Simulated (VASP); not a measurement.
# WS2 in VASP: single point with PBEsol

Aim: the single point of WS2 with PBEsol.

Program: VASP 6.6.1. These are calculated values, not measurements. Logs are shortened: lines on timing, memory, paths and dates and some standing lists are left out, and cuts for length are marked.

## Step 1: The cell of the first run

The cell holds a slab with vacuum, 3 atoms: a = 3.028 Å, b = 3.117 Å, c = 16.953 Å, α = 90.00°, β = 90.00°, γ = 119.06°.

## Step 2: Single point, PBEsol

File INCAR:

```
ALGO = Normal
EDIFF = 1E-6
ENCUT = 500
GGA = PS
GGA_COMPAT = F
ISIF = 2
ISMEAR = 0
ISYM = 0
LASPH = T
LCHARG = F
LREAL = F
LWAVE = F
NBANDS = 20
NELM = 120
PREC = Accurate
SIGMA = 0.05
```

File KPOINTS:

```
Automatic mesh
0
Gamma
  12 12 2
  0.5 0.5 0.5
```

File POSCAR:

```
WS2
1.0
    3.0278096019      0.0000000000      0.0000000000
   -1.5139048010      2.7243221123      0.0000000000
    0.0000000000      0.0000000000     16.9534209708
W S
1 2
Direct
    0.3333333333      0.6666666667      0.0000000000
    0.6666666667      0.3333333333      0.9075761480
    0.6666666667      0.3333333333      0.0924238520
```

Potentials or basis: VASP PAW PBE potentials, release 64 (W_sv, S).

Launch:

```
> cat potpaw_PBE.64/W_sv/POTCAR potpaw_PBE.64/S/POTCAR > POTCAR
> mpirun -np 1 vasp_std > vasp.out
```

OUTCAR:

```text
EDIFF = 1E-6
   ENCUT = 500
   GGA = PS
   ISIF = 2
   ISMEAR = 0
   ISYM = 0
   LASPH = T
   LREAL = F
   NELM = 120
   PREC = Accurate

 ion  position               nearest neighbor table
   1  0.333  0.667  0.000-   2 2.36   3 2.36   2 2.36   3 2.36   2 2.40   3 2.40
   2  0.667  0.333  0.908-   1 2.36   1 2.36   1 2.40
   3  0.667  0.333  0.092-   1 2.36   1 2.36   1 2.40

IMPORTANT INFORMATION: All symmetrisations will be switched off!
NOSYMM: (Re-)initialisation of all symmetry stuff for point group C_1.

----------------------------------------------------------------------------------------

                                     Primitive cell

  volume of cell :     139.8442

  direct lattice vectors                    reciprocal lattice vectors
     3.027809602  0.000000000  0.000000000     0.330271758  0.183531895  0.000000000
    -1.513904801  2.724322112  0.000000000     0.000000000  0.367063790  0.000000000
     0.000000000  0.000000000 16.953420971     0.000000000  0.000000000  0.058985145

  length of vectors
     3.027809602  3.116703181 16.953420971     0.377840430  0.367063790  0.058985145

  position of ions in fractional coordinates (direct lattice)
     0.333333333  0.666666667  0.000000000
     0.666666667  0.333333333  0.907576148
     0.666666667  0.333333333  0.092423852

  ion indices of the primitive-cell ions
   primitive index   ion index
                 1           1
                 2           2
                 3           3

----------------------------------------------------------------------------------------

 KPOINTS: Automatic mesh

Automatic generation of k-mesh.
 Grid dimensions read from file:
 generate k-points for:   12   12    2

 Generating k-lattice:

  Cartesian coordinates                     Fractional coordinates (reciprocal lattice)
     0.027522646  0.015294325  0.000000000     0.083333333  0.000000000  0.000000000
     0.000000000  0.030588649  0.000000000     0.000000000  0.083333333  0.000000000
     0.000000000  0.000000000  0.029492573     0.000000000  0.000000000  0.500000000

  Length of vectors
     0.031486703  0.030588649  0.029492573

  Shift w.r.t. Gamma in fractional coordinates (k-lattice)
     0.500000000  0.500000000  0.500000000

 Subroutine IBZKPT returns following result:
 ===========================================

 Found    288 irreducible k-points:

 Following reciprocal coordinates:
            Coordinates               Weight
  0.041667  0.041667  0.250000      2.000000
 -0.041667 -0.041667  0.250000      2.000000
  0.041667 -0.083333 -0.250000      2.000000
 -0.041667  0.083333 -0.250000      2.000000
  0.125000  0.041667  0.250000      2.000000
 -0.125000 -0.041667  0.250000      2.000000
[... 16 lines left out ...]
  0.458333  0.500000 -0.250000      2.000000
 -0.458333  0.500000 -0.250000      2.000000
 [... further k-points ...]
   k-points           NKPTS =    288   k-points in BZ     NKDIM =    288   number of bands    NBANDS=     20
   number of dos      NEDOS =    301   number of ions     NIONS =      3
   total plane-waves  NPLWV =  72576
   dimension x,y,z NGX =    24 NGY =   24 NGZ =  126
   dimension x,y,z NGXF=    48 NGYF=   48 NGZF=  252
   ions per type =               1   2
   NGX,Y,Z   is equivalent  to a cutoff of  13.18, 12.80, 12.36 a.u.
   NGXF,Y,Z  is equivalent  to a cutoff of  26.36, 25.60, 24.71 a.u.
 SYSTEM =  unknown system
   PREC   = accura    normal or accurate (medium, high low for compatibility)
   ISTART =      0    job   : 0-new  1-cont  2-samecut
   ICHARG =      2    charge: 1-file 2-atom 10-const
   ISPIN  =      1    spin polarized calculation?
   LNONCOLLINEAR =      F non collinear calculations
   LSORBIT =      F    spin-orbit coupling
   LASPH  =      T    aspherical Exc in radial PAW
   ENCUT  =  500.0 eV  36.75 Ry    6.06 a.u.   5.52  5.68 30.91*2*pi/ulx,y,z
   NELM   =    120;   NELMIN=  2; NELMDL= -5     # of ELM steps
   EDIFF  = 0.1E-05   stopping-criterion for ELM
   LREAL  =      F    real-space projection
   EDIFFG = 0.1E-04   stopping-criterion for IOM
   NSW    =      0    number of steps for IOM
   IBRION =     -1    ionic relax: 0-MD 1-quasi-New 2-CG
   NFREE  =      0    steps in history (QN), initial steepest desc. (CG)
   ISIF   =      2    stress and relaxation
   ISYM   =      0    0-nonsym 1-usesym 2-fastsym
   POTIM  = 0.5000    time-step for ionic-motion
   TEBEG  =    0.0;   TEEND  =   0.0 temperature during run
   PSTRESS=    0.0 pullay stress
   NELECT =      26.0000    total number of electrons
   NUPDOWN=      -1.0000    fix difference up-down
   EMIN   =  10.00;   EMAX   =-10.00  energy-range for DOS
   EFERMI =   0.00;   METHOD = LEGACY
   ISMEAR =     0;   SIGMA  =   0.05  broadening in eV -4-tet -1-fermi 0-gaus
   EFERMI_NEDOS =   21; number of points for ismear=-14 and -15
   IALGO  =     38    algorithm
   IMIX   =      4    mixing-type and parameters
     AMIX     =   0.40;   BMIX     =  1.00
     AMIX_MAG =   1.60;   BMIX_MAG =  1.00
  volume/ion in A,a.u.               =      46.61       314.57
  Fermi-wavevector in a.u.,A,eV,Ry     =   0.934368  1.765699 11.878472  0.873043
  Thomas-Fermi vector in A             =   2.061165
   LORBIT       =      0    0 simple, 1 ext, 2 COOP (PROOUT), +10 PAW based schemes
   GGA     = PS    functional components
   LHFCALC =     F    Hartree Fock is set to
   AEXX    =    0.0000 exact exchange contribution
   IVDW    =     0    specifies the selected vdW correction
   LEPSILON=     F    determine dielectric tensor
   LRPA    =     F    only Hartree local field effects (RPA)
 non-spin polarized calculation
 Gauss-broadening in eV      SIGMA  =   0.05
  energy-cutoff  :      500.00
  volume of cell :      139.84
 maximum number of plane-waves:      3584
 NGX is ok and might be reduce to    24

 number of electron      26.0000000 magnetization

 Free energy of the ion-electron system (eV)
  ---------------------------------------------------
  ext. energy  EPLUGINS =         0.00000000
  ---------------------------------------------------
  free energy    TOTEN  =       -25.16960472 eV

  energy without entropy =      -25.16960472  energy(sigma->0) =      -25.16960472

 E-fermi :  -0.6964     XC(G=0):  -4.6765

 val. band max:       -1.0094012294   @ k =   0.2917   0.3750   0.2500
 cond. band min:       1.0835816038   @ k =  -0.3750   0.2083   0.2500
 fundamental gap:      2.0929828332
 Fermi energy:        -0.6964257632

 k-point     1 :       0.0417    0.0417    0.2500
  band No.  band energies     occupation
      1     -74.7426      2.00000
      2     -39.0839      2.00000
      3     -38.8735      2.00000
      4     -38.7882      2.00000
      5     -16.0090      2.00000
      6     -14.3153      2.00000
[... 12 lines left out ...]
     19       4.5927      0.00000
     20       5.3454      0.00000

 k-point     2 :      -0.0417   -0.0417    0.2500
  band No.  band energies     occupation
      1     -74.7426      2.00000
      2     -39.0839      2.00000
      3     -38.8735      2.00000
      4     -38.7882      2.00000
      5     -16.0090      2.00000
      6     -14.3153      2.00000
[... 12 lines left out ...]
     19       4.5927      0.00000
     20       5.3454      0.00000

 k-point     3 :       0.0417   -0.0833   -0.2500
  band No.  band energies     occupation
      1     -74.7426      2.00000
      2     -39.0839      2.00000
      3     -38.8735      2.00000
      4     -38.7882      2.00000
      5     -16.0090      2.00000
      6     -14.3153      2.00000
[... 12 lines left out ...]
     19       4.5927      0.00000
     20       5.3454      0.00000

 k-point     4 :      -0.0417    0.0833   -0.2500
  band No.  band energies     occupation
      1     -74.7426      2.00000
      2     -39.0839      2.00000
      3     -38.8735      2.00000
      4     -38.7882      2.00000
      5     -16.0090      2.00000
      6     -14.3153      2.00000
[... 12 lines left out ...]
     19       4.5927      0.00000
     20       5.3454      0.00000

 k-point     5 :       0.1250    0.0417    0.2500
  band No.  band energies     occupation
      1     -74.7383      2.00000
      2     -39.0696      2.00000
      3     -38.9228      2.00000
      4     -38.8338      2.00000
      5     -15.6895      2.00000
      6     -14.1952      2.00000
[... 12 lines left out ...]
     19       4.9814      0.00000
     20       6.0742      0.00000

 k-point     6 :      -0.1250   -0.0417    0.2500
  band No.  band energies     occupation
      1     -74.7383      2.00000
      2     -39.0696      2.00000
      3     -38.9228      2.00000
      4     -38.8338      2.00000
      5     -15.6895      2.00000
      6     -14.1952      2.00000
[... 12 lines left out ...]
     19       4.9814      0.00000
     20       6.0742      0.00000

 k-point     7 :       0.1250   -0.1667   -0.2500
  band No.  band energies     occupation
      1     -74.7383      2.00000
      2     -39.0696      2.00000
      3     -38.9228      2.00000
      4     -38.8338      2.00000
      5     -15.6895      2.00000
      6     -14.1952      2.00000
[... 12 lines left out ...]
     19       4.9814      0.00000
     20       6.0742      0.00000
[... 277 lines left out ...]
 k-point    20 :      -0.3750    0.4167   -0.2500
  band No.  band energies     occupation
      1     -74.7182      2.00000
      2     -39.2308      2.00000
      3     -39.0040      2.00000
      4     -38.9468      2.00000
      5     -13.9054      2.00000
      6     -13.5369      2.00000
[... 12 lines left out ...]
     19       6.6086      0.00000
     20       6.8263      0.00000

 k-point    21 :       0.4583    0.0417    0.2500
  band No.  band energies     occupation
      1     -74.7153      2.00000
      2     -39.2790      2.00000
      3     -38.9942      2.00000
      4     -38.9588      2.00000
      5     -13.5578      2.00000
      6     -13.4187      2.00000
[... 12 lines left out ...]
     19       6.7977      0.00000
     20       7.1595      0.00000

 k-point    22 :      -0.4583   -0.0417    0.2500
  band No.  band energies     occupation
      1     -74.7153      2.00000
      2     -39.2790      2.00000
      3     -38.9942      2.00000
      4     -38.9588      2.00000
      5     -13.5578      2.00000
      6     -13.4187      2.00000
[... 12 lines left out ...]
     19       6.7977      0.00000
     20       7.1595      0.00000

 k-point    23 :       0.4583    0.5000   -0.2500
  band No.  band energies     occupation
      1     -74.7153      2.00000
      2     -39.2790      2.00000
      3     -38.9942      2.00000
      4     -38.9588      2.00000
      5     -13.5578      2.00000
      6     -13.4187      2.00000
[... 12 lines left out ...]
     19       6.7977      0.00000
     20       7.1595      0.00000

 k-point    24 :      -0.4583    0.5000   -0.2500
  band No.  band energies     occupation
      1     -74.7153      2.00000
      2     -39.2790      2.00000
      3     -38.9942      2.00000
      4     -38.9588      2.00000
      5     -13.5578      2.00000
      6     -13.4187      2.00000
[... 12 lines left out ...]
     19       6.7977      0.00000
     20       7.1595      0.00000

 [... further k-points ...]
[... 5 lines left out ...]
  --------------------------------------------------------------------------------------
  -------------------------------------------------------------------------------------
  Total        4.1815446      1.1140322      1.5243460      0.0000008     -0.0000001     -0.0000000
  in kB       47.9074384     12.7633292     17.4642434      0.0000091     -0.0000009     -0.0000000
  external PRESSURE =      26.0450037 kB  Pullay stress =       0.0000000 kB

 VOLUME and BASIS-vectors are now :
 -----------------------------------------------------------------------------
  energy-cutoff  :      500.00
  volume of cell :      139.84
      direct lattice vectors                 reciprocal lattice vectors
     3.027809602  0.000000000  0.000000000     0.330271758  0.183531895  0.000000000
    -1.513904801  2.724322112  0.000000000     0.000000000  0.367063790  0.000000000
     0.000000000  0.000000000 16.953420971     0.000000000  0.000000000  0.058985145

 POSITION                                       TOTAL-FORCE (eV/Angst)
 -----------------------------------------------------------------------------------
     -0.00000      1.81621      0.00000        -0.000000      0.317484     -0.000000
      1.51390      0.90811     15.38652         0.000000     -0.158742     -0.496385
      1.51390      0.90811      1.56690        -0.000000     -0.158742      0.496385
 -----------------------------------------------------------------------------------
    total drift:                               -0.000000      0.000010     -0.000000

  FREE ENERGIE OF THE ION-ELECTRON SYSTEM (eV)
  ---------------------------------------------------
  free  energy   TOTEN  =       -25.1696047237 eV

  energy  without entropy=      -25.1696047237  energy(sigma->0) =      -25.16960472
```

Wall time 19 min (1 thread of Oxide Virtual Turin-like, shared host); peak memory 0.73 GiB.

Results:

| Quantity | Value |
| --- | --- |
| Free energy | -25.1696 eV |
| Largest force | 0.521 eV/Å |
| Band gap on the k mesh | 2.09 eV (least direct gap 2.31 eV) |

Forces on the atoms (eV/Å):
```
W    0.000  0.317  0.000
S    0.000 -0.159 -0.496
S    0.000 -0.159  0.496
```

Caveat: there is no dipole correction, which matters where the two faces differ; the PAW data sets were made with another functional, which shifts forces and pressure a little; spin-orbit coupling is left out, which moves the levels of the heavy elements.
